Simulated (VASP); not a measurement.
# BaF2 (I4/mmm) in VASP: G0W0 quasiparticle levels with PBE

Aim: the G0W0 quasiparticle levels of BaF2 with PBE.

All numbers are computed with VASP 6.6.1; they aren't measurements. Logs are shortened: lines on timing, memory, paths and dates and some standing lists are left out, and cuts for length are marked.

## Step 1: The cell of the first run

The structure is tetragonal, space group I4/mmm (No. 139). Conventional cell: a = 4.380 Å, b = 4.380 Å, c = 6.442 Å, α = 90.00°, β = 90.00°, γ = 90.00°. Ba (site symmetry 4/mmm) has 8 F at 2.72 Å within 3.6 Å. F (site symmetry -4m2) has 4 Ba at 2.72 Å and 6 F at 3.10 to 3.22 Å within 3.6 Å.

## Step 2: G0W0 quasiparticle levels, PBE

POSCAR reads:

```
BaF2
1.0
    0.0000000000      3.0971637718      3.2210503226
    3.0971637718      0.0000000000      3.2210503226
    3.0971637718      3.0971637718      0.0000000000
Ba F
1 2
Direct
    0.0000000000      0.0000000000      0.0000000000
    0.2500000000      0.2500000000      0.2500000000
    0.7500000000      0.7500000000      0.7500000000
```

INCAR.step1 reads:

```
ALGO = Normal
EDIFF = 1E-8
ENCUT = 500
GGA = PE
ISMEAR = 0
LASPH = T
LCHARG = F
LREAL = F
LWAVE = T
NELM = 100
PREC = Accurate
SIGMA = 0.01
```

INCAR.step2 reads:

```
ALGO = Exact
EDIFF = 1E-8
ENCUT = 500
GGA = PE
ISMEAR = 0
ISTART = 1
LASPH = T
LCHARG = F
LOPTICS = T
LREAL = F
LWAVE = T
NBANDS = 269
NELM = 1
PREC = Accurate
SIGMA = 0.01
```

INCAR.step3 reads:

```
ALGO = EVGW0
EDIFF = 1E-8
ENCUT = 500
ENCUTGW = 150.0
GGA = PE
ISMEAR = 0
ISTART = 1
LASPH = T
LCHARG = F
LREAL = F
LWAVE = F
NBANDS = 269
NBANDSGW = 20
NELMGW = 1
NOMEGA = 48
PREC = Accurate
PRECFOCK = Fast
SIGMA = 0.01
```

KPOINTS reads:

```
k-points
0
Gamma
  4 4 4
```

Potentials or basis: VASP PAW PBE potentials, release 64 (Ba_sv_GW, F_GW).

Run with:

```bash
> cat potpaw_PBE.64/Ba_sv_GW/POTCAR potpaw_PBE.64/F_GW/POTCAR > POTCAR
> cp INCAR.step1 INCAR
> mpirun -np 1 vasp_std > vasp.out
> cp INCAR.step2 INCAR
> mpirun -np 1 vasp_std > vasp.out
> cp INCAR.step3 INCAR
> mpirun -np 1 vasp_std > vasp.out
```

OUTCAR:

```text
EDIFF = 1E-8
   ENCUT = 500
   ENCUTGW = 150.0
   GGA = PE
   ISMEAR = 0
   ISTART = 1
   LASPH = T
   LREAL = F
   NELMGW = 1
   PREC = Accurate
   PRECFOCK = Fast

 ion  position               nearest neighbor table
   1  0.000  0.000  0.000-
   2  0.250  0.250  0.250-
   3  0.750  0.750  0.750-

  LATTYP: Found a body centered tetragonal cell.
 ALAT       =     4.3800510110
 C/A-ratio  =     1.4707821048

  Lattice vectors:

 A1 = (  -3.0971637718,   0.0000000000,   3.2210503226)
 A2 = (   3.0971637718,   0.0000000000,   3.2210503226)
 A3 = (   0.0000000000,   3.0971637718,  -3.2210503226)

Analysis of symmetry for initial positions (statically):
=====================================================================
 Subroutine PRICEL returns:
 Original cell was already a primitive cell.

 Routine SETGRP: Setting up the symmetry group for a
 body centered tetragonal supercell.

 Subroutine GETGRP returns: Found 16 space group operations
 (whereof 16 operations were pure point group operations)
 out of a pool of 16 trial point group operations.

The static configuration has the point symmetry D_4h.

Analysis of symmetry for dynamics (positions and initial velocities):
=====================================================================
 Subroutine PRICEL returns:
 Original cell was already a primitive cell.

 Routine SETGRP: Setting up the symmetry group for a
 body centered tetragonal supercell.

 Subroutine GETGRP returns: Found 16 space group operations
 (whereof 16 operations were pure point group operations)
 out of a pool of 16 trial point group operations.

The dynamic configuration has the point symmetry D_4h.

 Subroutine INISYM returns: Found 16 space group operations
 (whereof 16 operations are pure point group operations),
 and found     1 'primitive' translations

----------------------------------------------------------------------------------------

                                     Primitive cell

  volume of cell :      61.7954

  direct lattice vectors                    reciprocal lattice vectors
     0.000000000  3.097163772  3.221050323    -0.161438024  0.161438024  0.155228869
[... 45 lines left out ...]
  0.000000  0.000000  0.000000      1.000000
  0.250000 -0.000000  0.000000      8.000000
  0.500000 -0.000000  0.000000      4.000000
  0.250000  0.250000  0.000000      2.000000
  0.500000  0.250000  0.000000      8.000000
 -0.250000  0.250000  0.000000      4.000000
  0.500000  0.500000  0.000000      1.000000
  0.250000  0.000000  0.250000      4.000000
  0.500000 -0.000000  0.250000     16.000000
 -0.250000  0.000000  0.250000      8.000000
 -0.250000  0.500000  0.250000      4.000000
  0.500000  0.000000  0.500000      2.000000
 -0.250000  0.250000  0.500000      2.000000
   k-points           NKPTS =     13   k-points in BZ     NKDIM =     64   number of bands    NBANDS=    269
   number of dos      NEDOS =    301   number of ions     NIONS =      3
   total plane-waves  NPLWV =  41472
   dimension x,y,z NGX =    36 NGY =   36 NGZ =   32
   dimension x,y,z NGXF=    72 NGYF=   72 NGZF=   64
   ions per type =               1   2
   NGX,Y,Z   is equivalent  to a cutoff of  13.39, 13.39, 12.15 a.u.
   NGXF,Y,Z  is equivalent  to a cutoff of  26.79, 26.79, 24.29 a.u.
 SYSTEM =  unknown system
   PREC   = accura    normal or accurate (medium, high low for compatibility)
   ISTART =      1    job   : 0-new  1-cont  2-samecut
   ICHARG =      0    charge: 1-file 2-atom 10-const
   ISPIN  =      1    spin polarized calculation?
   LNONCOLLINEAR =      F non collinear calculations
   LSORBIT =      F    spin-orbit coupling
   LASPH  =      T    aspherical Exc in radial PAW
   ENCUT  =  500.0 eV  36.75 Ry    6.06 a.u.   8.15  8.15  7.99*2*pi/ulx,y,z
   NELM   =     60;   NELMIN=  2; NELMDL=  0     # of ELM steps
   EDIFF  = 0.1E-07   stopping-criterion for ELM
   LREAL  =      F    real-space projection
   EDIFFG = 0.1E-06   stopping-criterion for IOM
   NSW    =      0    number of steps for IOM
   IBRION =     -1    ionic relax: 0-MD 1-quasi-New 2-CG
   NFREE  =      0    steps in history (QN), initial steepest desc. (CG)
   ISIF   =      0    stress and relaxation
   ISYM   =      3    0-nonsym 1-usesym 2-fastsym
   POTIM  = 0.5000    time-step for ionic-motion
   TEBEG  =    0.0;   TEEND  =   0.0 temperature during run
   PSTRESS=    0.0 pullay stress
   NELECT =      24.0000    total number of electrons
   NUPDOWN=      -1.0000    fix difference up-down
   EMIN   =  10.00;   EMAX   =-10.00  energy-range for DOS
   EFERMI =   0.00;   METHOD = LEGACY
   ISMEAR =     0;   SIGMA  =   0.01  broadening in eV -4-tet -1-fermi 0-gaus
   EFERMI_NEDOS =   21; number of points for ismear=-14 and -15
   IALGO  =     38    algorithm
   IMIX   =      4    mixing-type and parameters
     AMIX     =   0.40;   BMIX     =  1.00
     AMIX_MAG =   1.60;   BMIX_MAG =  1.00
  volume/ion in A,a.u.               =      20.60       139.01
  Fermi-wavevector in a.u.,A,eV,Ry     =   1.194428  2.257142 19.410863  1.426658
  Thomas-Fermi vector in A             =   2.330418
   LORBIT       =      0    0 simple, 1 ext, 2 COOP (PROOUT), +10 PAW based schemes
   GGA     = PE    functional components
   LHFCALC =     T    Hartree Fock is set to
   PRECFOCK=fast      Normal, Fast or Accurate (Low or Medium for compatibility)
   ENCUT4O =  -1.0   cutoff for four orbital integrals eV
   NKREDX  =     1    reduce k-point grid by
   NKREDY  =     1    reduce k-point grid by
   NKREDZ  =     1    reduce k-point grid by
   AEXX    =    1.0000 exact exchange contribution
   HFSCREEN=    0.0000 screening length (either q_TF or 0.3 A-1)
   HFSCREENC=   0.0000 screening length for correlation (either q_TF or 0.3 A-1)
   ENCUTFOCK=  -1.0 apply spherical cutoff to Coloumb kernel
   IVDW    =     0    specifies the selected vdW correction
   LEPSILON=     F    determine dielectric tensor
   LRPA    =     F    only Hartree local field effects (RPA)
   LRPAFORCE           =     F    calculate RPA forces
   ENCUTGW             = 150.0    cutoff for response function in eV
   ENCUTGWSOFT         = 120.0    soft cutoff for Coulomb kernel in GW response function in eV
   ENCUTLF             =  -1.0    cutoff for local field effects
   NELMGW              =     1    number of iterations in solving QP/BSE equation
   NELMHF              =     1    number of iterations in the inner HF iteration
   NKREDLFX            =     1    NKREDLFY  =   1   NKREDLFZ  =   1
 non-spin polarized calculation
 Gauss-broadening in eV      SIGMA  =   0.01
  energy-cutoff  :      500.00
  volume of cell :       61.80
 maximum number of plane-waves:      1596
 NGX is ok and might be reduce to    36
  NGX = 18; NGY = 18; NGZ = 18
   NGX = 17   NGY = 17   NGZ = 15
 maximum number of plane-waves:       267
 NGX is ok and might be reduce to    18

 QP shifts <psi_nk| G(iteration)W_0 |psi_nk>: iteration 1
 for sc-GW calculations column KS-energies equals QP-energies in previous step
 and V_xc(KS)=  KS-energies - (<T + V_ion + V_H > + <T+V_H+V_ion>^1  + <V_x>^1)

 k-point   1 :       0.0000    0.0000    0.0000
  band No.  KS-energies  QP-energies   sigma(KS)   V_xc(KS)     V^pw_x(r,r')   Z            occupation Imag(sigma)

      1     -23.3628     -25.0684     -17.8692     -15.3776     -25.0244       0.6845       2.0000       1.0499
      2     -19.1315     -22.3918     -27.9557     -23.2129     -37.2560       0.6874       2.0000       0.6673
      3     -19.1179     -22.3002     -27.2766     -22.6963     -36.3306       0.6948       2.0000       0.6926
      4      -8.2468     -10.7624     -17.1054     -14.0381     -19.2377       0.8202       2.0000       0.1133
      5      -8.2468     -10.7624     -17.1054     -14.0381     -19.2377       0.8202       2.0000       0.1133
      6      -8.2468     -10.7624     -17.1054     -14.0381     -19.2377       0.8202       2.0000       0.1133
[... 287 lines left out ...]
      6      -8.3881     -10.9084     -17.1684     -14.0769     -19.4289       0.8152       2.0000       0.1298
[... 12 lines left out ...]
     19      11.9929      16.5130      -7.7576     -13.2064      -2.7119       0.8295       0.0000      -0.1054
     20      12.4957      17.5584      -7.7945     -13.9205      -2.4590       0.8264       0.0000      -0.1136
```

OUTCAR.step1:

```text
EDIFF = 1E-8
   ENCUT = 500
   GGA = PE
   ISMEAR = 0
[... 460 lines left out ...]
      0.00000      0.00000      0.00000        -0.000000      0.000000      0.000000
      1.54858      1.54858      1.61053         0.000000      0.000000     -0.000000
      4.64575      4.64575      4.83158        -0.000000     -0.000000      0.000000
 -----------------------------------------------------------------------------------
    total drift:                                0.000000      0.000000      0.000000

  FREE ENERGIE OF THE ION-ELECTRON SYSTEM (eV)
  ---------------------------------------------------
  free  energy   TOTEN  =       -18.5996764623 eV

  energy  without entropy=      -18.5996764623  energy(sigma->0) =      -18.59967646
```

OUTCAR.step2:

```text
EDIFF = 1E-8
   ENCUT = 500
   GGA = PE
   ISMEAR = 0
[... 898 lines left out ...]
  --------------------------------------------------------------------------------------------------------------
     0.00000     2.45882     2.45882     2.49515     0.00000     0.00000     0.00000
     2.02154     2.49940     2.49940     2.53815     0.00000     0.00000     0.00000
     4.04309     2.64651     2.64651     2.69453     0.00000     0.00000     0.00000
     6.06463     3.06209     3.06209     3.12943     0.00000     0.00000     0.00000
     8.08617     3.41096     3.41096     3.54656     0.00000    -0.00000    -0.00000
    10.10771     1.44481     1.44481     1.56311    -0.00000    -0.00000    -0.00000
[... 92 lines left out ...]
   198.11120     0.98633     0.98633     0.98633    -0.00000     0.00000    -0.00000
   200.13274     0.98663     0.98663     0.98663    -0.00000     0.00000    -0.00000
```

Wall time 12 min (1 thread of AMD EPYC 9R45 (Zen 5), shared host); peak memory 0.87 GiB.

What came out:

```yaml
Quasiparticle_gap: 9.33 eV
Least_direct_quasiparticle_gap: 9.40 eV
Band_gap_of_the_starting_levels_on_the_mesh: 6.63 eV
Least_direct_gap_of_the_starting_levels_on_the_mesh: 6.68 eV
```

Caveat: the k points lie up to 0.43 Å⁻¹ apart; bands, screening cutoff and mesh are small and nothing is extrapolated, so the quasiparticle values aren't converged; spin-orbit coupling is left out, which moves the levels of the heavy elements.
